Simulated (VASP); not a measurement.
# CoCN (R3m) in VASP: a series of runs

Aim: see how the results for CoCN move with the level of theory and the settings. Levels: LDA, PBE. Tasks: single point.

Program: VASP 6.6.1. These are calculated values, not measurements. Logs are shortened: lines on timing, memory, paths and dates and some standing lists are left out, and cuts for length are marked.

## Step 1: The cell of the first run

Symmetry: R3m, No. 160, trigonal system. The conventional cell has a = 2.804 Å, b = 2.804 Å, c = 10.821 Å, α = 90.00°, β = 90.00°, γ = 120.00°. Within 2.6 Å of Co (site symmetry 3m) lie 3 N at 1.99 Å and 3 C at 2.00 Å. Within 1.7 Å of C (site symmetry 3m) lie 1 N at 1.27 Å. Within 1.7 Å of N (site symmetry 3m) lie 1 C at 1.27 Å.

## Step 2: Single point, LDA

The input, INCAR:

```
PREC = Accurate
ENCUT = 700
EDIFF = 1E-6
ISMEAR = 0
SIGMA = 0.1
LREAL = F
LASPH = T
NELM = 120
ALGO = Normal
ISIF = 2
LWAVE = F
LCHARG = T
LELF = T
LVHAR = T
NBANDS = 20
GGA_COMPAT = F
```

The input, KPOINTS:

```
regular mesh
0
Gamma
  6 6 6
```

The input, POSCAR:

```
CoCN
1.0
    1.4019882300      0.8094382820      3.6070378002
   -1.4019882300      0.8094382820      3.6070378002
    0.0000000000     -1.6188765640      3.6070378002
Co C N
1 1 1
Direct
    0.9974950000      0.9974950000      0.9974950000
    0.5551223300      0.5551223300      0.5551223300
    0.4381660000      0.4381660000      0.4381660000
```

Potentials or basis: VASP PAW LDA potentials, release 64 (Co_sv, C, N).

Started as:

```
cat potpaw_LDA.64/Co_sv/POTCAR potpaw_LDA.64/C/POTCAR potpaw_LDA.64/N/POTCAR > POTCAR
mpirun -np 1 vasp_std > vasp.out
```

OUTCAR:

```text
PREC = Accurate
   ENCUT = 700
   EDIFF = 1E-6
   ISMEAR = 0
   LREAL = F
   LASPH = T
   NELM = 120
   ISIF = 2

 ion  position               nearest neighbor table
   1  0.997  0.997  0.997-   3 1.99   3 1.99   3 1.99   2 2.00   2 2.00   2 2.00
   2  0.555  0.555  0.555-   3 1.27   1 2.00   1 2.00   1 2.00
   3  0.438  0.438  0.438-   2 1.27   1 1.99   1 1.99   1 1.99

  LATTYP: Found a trigonal (rhomboedric) cell.
 ALAT       =     3.9536670347
 COS(alpha) =     0.7485112584

  Lattice vectors:

 A1 = (   1.4019882300,   0.8094382820,   3.6070378002)
 A2 = (  -1.4019882300,   0.8094382820,   3.6070378002)
 A3 = (   0.0000000000,  -1.6188765640,   3.6070378002)

Analysis of symmetry for initial positions (statically):
=====================================================================
 Subroutine PRICEL returns:
 Original cell was already a primitive cell.

 Routine SETGRP: Setting up the symmetry group for a
 trigonal (rhombohedral) supercell.

 Subroutine GETGRP returns: Found  6 space group operations
 (whereof  6 operations were pure point group operations)
 out of a pool of 12 trial point group operations.

The static configuration has the point symmetry C_3v.

Analysis of symmetry for dynamics (positions and initial velocities):
=====================================================================
 Subroutine PRICEL returns:
 Original cell was already a primitive cell.

 Routine SETGRP: Setting up the symmetry group for a
 trigonal (rhombohedral) supercell.

 Subroutine GETGRP returns: Found  6 space group operations
 (whereof  6 operations were pure point group operations)
 out of a pool of 12 trial point group operations.

The dynamic configuration has the point symmetry C_3v.

 Subroutine INISYM returns: Found  6 space group operations
 (whereof  6 operations are pure point group operations),
 and found     1 'primitive' translations

----------------------------------------------------------------------------------------

                                     Primitive cell

  volume of cell :      24.5601

  direct lattice vectors                    reciprocal lattice vectors
     1.401988230  0.809438282  3.607037800     0.356636375  0.205904107  0.092411932
    -1.401988230  0.809438282  3.607037800    -0.356636375  0.205904107  0.092411932
     0.000000000 -1.618876564  3.607037800     0.000000000 -0.411808214  0.092411932

  length of vectors
     3.953667035  3.953667035  3.953667035     0.422049725  0.422049725  0.422049725

  position of ions in fractional coordinates (direct lattice)
     0.997495000  0.997495000  0.997495000
     0.555122330  0.555122330  0.555122330
     0.438166000  0.438166000  0.438166000

  ion indices of the primitive-cell ions
   primitive index   ion index
                 1           1
                 2           2
                 3           3

----------------------------------------------------------------------------------------

 KPOINTS: regular mesh

Automatic generation of k-mesh.
 Grid dimensions read from file:
 generate k-points for:    6    6    6

 Generating k-lattice:

  Cartesian coordinates                     Fractional coordinates (reciprocal lattice)
     0.059439396  0.034317351  0.015401989     0.166666667 -0.000000000  0.000000000
    -0.059439396  0.034317351  0.015401989    -0.000000000  0.166666667  0.000000000
     0.000000000 -0.068634702  0.015401989     0.000000000  0.000000000  0.166666667

  Length of vectors
     0.070341621  0.070341621  0.070341621

  Shift w.r.t. Gamma in fractional coordinates (k-lattice)
     0.000000000  0.000000000  0.000000000

 Subroutine IBZKPT returns following result:
 ===========================================

 Found     32 irreducible k-points:

 Following reciprocal coordinates:
            Coordinates               Weight
  0.000000  0.000000  0.000000      1.000000
  0.166667  0.000000 -0.000000      6.000000
  0.333333 -0.000000 -0.000000      6.000000
  0.500000  0.000000 -0.000000      3.000000
  0.166667  0.166667 -0.000000      6.000000
  0.333333  0.166667 -0.000000     12.000000
[... 16 lines left out ...]
  0.500000  0.500000  0.166667      6.000000
 -0.333333  0.500000  0.166667     12.000000
 [... further k-points ...]
   k-points           NKPTS =     32   k-points in BZ     NKDIM =     32   number of bands    NBANDS=     20
   number of dos      NEDOS =    301   number of ions     NIONS =      3
   total plane-waves  NPLWV =  46656
   dimension x,y,z NGX =    36 NGY =   36 NGZ =   36
   dimension x,y,z NGXF=    72 NGYF=   72 NGZF=   72
   ions per type =               1   1   1
   NGX,Y,Z   is equivalent  to a cutoff of  15.14, 15.14, 15.14 a.u.
   NGXF,Y,Z  is equivalent  to a cutoff of  30.27, 30.27, 30.27 a.u.
 SYSTEM =  unknown system
   PREC   = accura    normal or accurate (medium, high low for compatibility)
   ISTART =      0    job   : 0-new  1-cont  2-samecut
   ICHARG =      2    charge: 1-file 2-atom 10-const
   ISPIN  =      1    spin polarized calculation?
   LNONCOLLINEAR =      F non collinear calculations
   LSORBIT =      F    spin-orbit coupling
   LASPH  =      T    aspherical Exc in radial PAW
   ENCUT  =  700.0 eV  51.45 Ry    7.17 a.u.   8.53  8.53  8.53*2*pi/ulx,y,z
   NELM   =    120;   NELMIN=  2; NELMDL= -5     # of ELM steps
   EDIFF  = 0.1E-05   stopping-criterion for ELM
   LREAL  =      F    real-space projection
   EDIFFG = 0.1E-04   stopping-criterion for IOM
   NSW    =      0    number of steps for IOM
   IBRION =     -1    ionic relax: 0-MD 1-quasi-New 2-CG
   NFREE  =      0    steps in history (QN), initial steepest desc. (CG)
   ISIF   =      2    stress and relaxation
   ISYM   =      2    0-nonsym 1-usesym 2-fastsym
   POTIM  = 0.5000    time-step for ionic-motion
   TEBEG  =    0.0;   TEEND  =   0.0 temperature during run
   PSTRESS=    0.0 pullay stress
   NELECT =      26.0000    total number of electrons
   NUPDOWN=      -1.0000    fix difference up-down
   EMIN   =  10.00;   EMAX   =-10.00  energy-range for DOS
   EFERMI =   0.00;   METHOD = LEGACY
   ISMEAR =     0;   SIGMA  =   0.10  broadening in eV -4-tet -1-fermi 0-gaus
   EFERMI_NEDOS =   21; number of points for ismear=-14 and -15
   IALGO  =     38    algorithm
   IMIX   =      4    mixing-type and parameters
     AMIX     =   0.40;   BMIX     =  1.00
     AMIX_MAG =   1.60;   BMIX_MAG =  1.00
  volume/ion in A,a.u.               =       8.19        55.25
  Fermi-wavevector in a.u.,A,eV,Ry     =   1.668486  3.152982 37.876523  2.783846
  Thomas-Fermi vector in A             =   2.754325
   LORBIT       =      0    0 simple, 1 ext, 2 COOP (PROOUT), +10 PAW based schemes
   GGA     = CA    functional components
   LHFCALC =     F    Hartree Fock is set to
   AEXX    =    0.0000 exact exchange contribution
   IVDW    =     0    specifies the selected vdW correction
   LEPSILON=     F    determine dielectric tensor
   LRPA    =     F    only Hartree local field effects (RPA)
 non-spin polarized calculation
 Gauss-broadening in eV      SIGMA  =   0.10
  energy-cutoff  :      700.00
  volume of cell :       24.56
 maximum number of plane-waves:      1044
 NGX is ok and might be reduce to    36
   NGX = 17   NGY = 17   NGZ = 17

 number of electron      25.9999993 magnetization

 Free energy of the ion-electron system (eV)
  ---------------------------------------------------
  ext. energy  EPLUGINS =         0.00000000
  ---------------------------------------------------
  free energy    TOTEN  =       -26.74616077 eV

  energy without entropy =      -26.73677556  energy(sigma->0) =      -26.74146816

 E-fermi :   8.7970     XC(G=0): -13.3416

 val. band max:        8.7431254854   @ k =   0.3333  -0.0000  -0.0000
 cond. band min:       8.7975668283   @ k =   0.1667   0.1667  -0.0000
 fundamental gap:      0.0544413429
 Fermi energy:         8.7969645836

 k-point     1 :       0.0000    0.0000    0.0000
  band No.  band energies     occupation
      1     -85.4048      2.00000
      2     -49.2740      2.00000
      3     -49.2740      2.00000
      4     -49.1849      2.00000
      5     -10.5695      2.00000
      6      -0.5107      2.00000
[... 12 lines left out ...]
     19      23.0922      0.00000
     20      27.4514      0.00000

 k-point     2 :       0.1667    0.0000   -0.0000
  band No.  band energies     occupation
      1     -85.4027      2.00000
      2     -49.2943      2.00000
      3     -49.2791      2.00000
      4     -49.1823      2.00000
      5     -10.2190      2.00000
      6      -0.5724      2.00000
[... 12 lines left out ...]
     19      22.6790      0.00000
     20      23.7846      0.00000

 k-point     3 :       0.3333   -0.0000   -0.0000
  band No.  band energies     occupation
      1     -85.3986      2.00000
      2     -49.3337      2.00000
      3     -49.2887      2.00000
      4     -49.1768      2.00000
      5      -9.4077      2.00000
      6      -0.7128      2.00000
[... 12 lines left out ...]
     19      22.8163      0.00000
     20      23.7136      0.00000

 k-point     4 :       0.5000    0.0000   -0.0000
  band No.  band energies     occupation
      1     -85.3965      2.00000
      2     -49.3536      2.00000
      3     -49.2936      2.00000
      4     -49.1740      2.00000
      5      -8.9202      2.00000
      6      -0.8050      2.00000
[... 12 lines left out ...]
     19      22.8579      0.00000
     20      23.9368      0.00000

 k-point     5 :       0.1667    0.1667   -0.0000
  band No.  band energies     occupation
      1     -85.4027      2.00000
      2     -49.2942      2.00000
      3     -49.2792      2.00000
      4     -49.1825      2.00000
      5     -10.1903      2.00000
      6      -1.0452      2.00000
[... 12 lines left out ...]
     19      22.5718      0.00000
     20      23.8999      0.00000

 k-point     6 :       0.3333    0.1667   -0.0000
  band No.  band energies     occupation
      1     -85.3996      2.00000
      2     -49.3201      2.00000
      3     -49.2904      2.00000
      4     -49.1785      2.00000
      5      -9.6019      2.00000
      6      -1.0207      2.00000
[... 12 lines left out ...]
     19      22.3067      0.00000
     20      23.6264      0.00000

 k-point     7 :       0.5000    0.1667   -0.0000
  band No.  band energies     occupation
      1     -85.3965      2.00000
      2     -49.3435      2.00000
      3     -49.3039      2.00000
      4     -49.1741      2.00000
      5      -8.9484      2.00000
      6      -0.7105      2.00000
[... 12 lines left out ...]
     19      23.1783      0.00000
     20      23.8646      0.00000
[... 277 lines left out ...]
 k-point    20 :       0.5000    0.3333    0.1667
  band No.  band energies     occupation
      1     -85.3996      2.00000
      2     -49.3201      2.00000
      3     -49.2903      2.00000
      4     -49.1788      2.00000
      5      -9.4723      2.00000
      6      -1.8720      2.00000
[... 12 lines left out ...]
     19      21.9250      0.00000
     20      24.8175      0.00000

 k-point    21 :      -0.3333    0.3333    0.1667
  band No.  band energies     occupation
      1     -85.3965      2.00000
      2     -49.3434      2.00000
      3     -49.3039      2.00000
      4     -49.1744      2.00000
      5      -8.9279      2.00000
      6      -0.8252      2.00000
[... 12 lines left out ...]
     19      22.2282      0.00000
     20      24.5888      0.00000

 k-point    22 :      -0.1667    0.3333    0.1667
  band No.  band energies     occupation
      1     -85.3965      2.00000
      2     -49.3434      2.00000
      3     -49.3040      2.00000
      4     -49.1742      2.00000
      5      -8.9946      2.00000
      6      -0.2700      2.00000
[... 12 lines left out ...]
     19      23.0030      0.00000
     20      24.4048      0.00000

 k-point    23 :       0.5000    0.5000    0.1667
  band No.  band energies     occupation
      1     -85.3986      2.00000
      2     -49.3337      2.00000
      3     -49.2890      2.00000
      4     -49.1775      2.00000
      5      -9.2922      2.00000
      6      -1.5710      2.00000
[... 12 lines left out ...]
     19      23.1302      0.00000
     20      25.5246      0.00000

 k-point    24 :      -0.3333    0.5000    0.1667
  band No.  band energies     occupation
      1     -85.3965      2.00000
      2     -49.3434      2.00000
      3     -49.3040      2.00000
      4     -49.1745      2.00000
      5      -8.9411      2.00000
      6      -0.7488      2.00000
[... 12 lines left out ...]
     19      23.0605      0.00000
     20      24.6748      0.00000

 [... further k-points ...]

------------------------ aborting loop because EDIFF is reached ----------------------------------------

  FORCE on cell =-STRESS in cart. coord.  units (eV):
  Direction    XX          YY          ZZ          XY          YZ          ZX
  --------------------------------------------------------------------------------------
  -------------------------------------------------------------------------------------
  Total       -2.5965615     -2.5965615     -2.7429084      0.0000000      0.0000000      0.0000000
  in kB     -169.3866372   -169.3866372   -178.9335711      0.0000000      0.0000000      0.0000000
  external PRESSURE =    -172.5689485 kB  Pullay stress =       0.0000000 kB

 VOLUME and BASIS-vectors are now :
 -----------------------------------------------------------------------------
  energy-cutoff  :      700.00
  volume of cell :       24.56
      direct lattice vectors                 reciprocal lattice vectors
     1.401988230  0.809438282  3.607037800     0.356636375  0.205904107  0.092411932
    -1.401988230  0.809438282  3.607037800    -0.356636375  0.205904107  0.092411932
     0.000000000 -1.618876564  3.607037800     0.000000000 -0.411808214  0.092411932

 POSITION                                       TOTAL-FORCE (eV/Angst)
 -----------------------------------------------------------------------------------
      0.00000      0.00000     10.79401         0.000000      0.000000      0.106574
      0.00000      0.00000      6.00704         0.000000     -0.000000      0.181114
      0.00000      0.00000      4.74144         0.000000     -0.000000     -0.287687
 -----------------------------------------------------------------------------------
    total drift:                               -0.000000     -0.000000      0.000169

  FREE ENERGIE OF THE ION-ELECTRON SYSTEM (eV)
  ---------------------------------------------------
  free  energy   TOTEN  =       -26.7461607685 eV

  energy  without entropy=      -26.7367755567  energy(sigma->0) =      -26.74146816
```

Wall time 1.9 min (1 thread of AMD EPYC 7R43 (Zen 3), shared host); peak memory 0.14 GiB.

What came out:

```yaml
Free_energy: -26.7462 eV
Pressure: -17.3 GPa
Largest_force: 0.288 eV/Å
Band_gap_on_the_k_mesh: zero (bands 13 and 14 overlap by 2.17 eV)
```

Forces in eV/Å, atoms in the order of the input:
```
Co   0.000  0.000  0.107
C    0.000  0.000  0.181
N    0.000  0.000 -0.288
```

Caveat: the k points lie up to 0.44 Å⁻¹ apart, too coarse for converged energies and pressures of a metal; the run has no spin polarisation.

## Step 3: Single point, PBE

The input, INCAR:

```
PREC = Accurate ; ENCUT = 600
EDIFF = 1E-6 ; ISMEAR = 1
SIGMA = 0.1 ; LREAL = False
LASPH = True ; NELM = 120
ALGO = Normal ; ISIF = 2
LWAVE = False ; LCHARG = False
GGA = PE ; NBANDS = 16
GGA_COMPAT = False
```

The input, KPOINTS:

```
Automatic mesh
0
Gamma
  6 6 6
```

POSCAR is that of step 2.

Potentials or basis: VASP PAW PBE potentials, release 64 (Co, C, N).

Started as:

```
cat potpaw_PBE.64/Co/POTCAR potpaw_PBE.64/C/POTCAR potpaw_PBE.64/N/POTCAR > POTCAR
mpirun -np 1 vasp_std > vasp.out
```

It took 16 s on 1 thread of Intel Xeon 8481C, shared host; peak memory 0.18 GiB.

It converged, with:

| Property | Result |
| --- | --- |
| Free energy | -23.5103 eV |
| Pressure | -0.8 GPa |
| Largest force | 0.146 eV/Å |
| Band gap on the k mesh | zero (bands 9 and 10 overlap by 2.18 eV) |

Forces in eV/Å, atoms in the order of the input:
```
Co   0.000  0.000  0.011
C    0.000  0.000  0.135
N    0.000  0.000 -0.146
```

Stress tensor (GPa, compression positive):
```
-0.96  0.00  0.00
 0.00 -0.96  0.00
 0.00  0.00 -0.57
```

Levels at points of the mesh, in eV from the Fermi level:
| k point | band 7 | band 8 | band 9 | band 10 | band 11 | band 12 |
| --- | --- | --- | --- | --- | --- | --- |
| (0.00, 0.00, 0.00) | -2.25 | -1.49 | -1.44 | -1.44 | 6.41 | 6.41 |
| (0.50, 0.00, 0.00) | -0.77 | -0.52 | 0.07 | 0.66 | 1.70 | 2.61 |
| (0.50, 0.50, 0.00) | -2.53 | -1.70 | -0.76 | 0.41 | 3.24 | 6.18 |
| (0.50, 0.50, 0.50) | -1.46 | -1.46 | 0.75 | 0.75 | 4.62 | 4.62 |

Caveat: the k points lie up to 0.44 Å⁻¹ apart, too coarse for converged energies and pressures of a metal; the run has no spin polarisation. Spin polarisation is off, so any magnetic state and its effect on volume and gap are missing.

(Part 1 of 2 ends here.)

The gap in the log of VASP goes by the Fermi energy; the results here count the filled bands.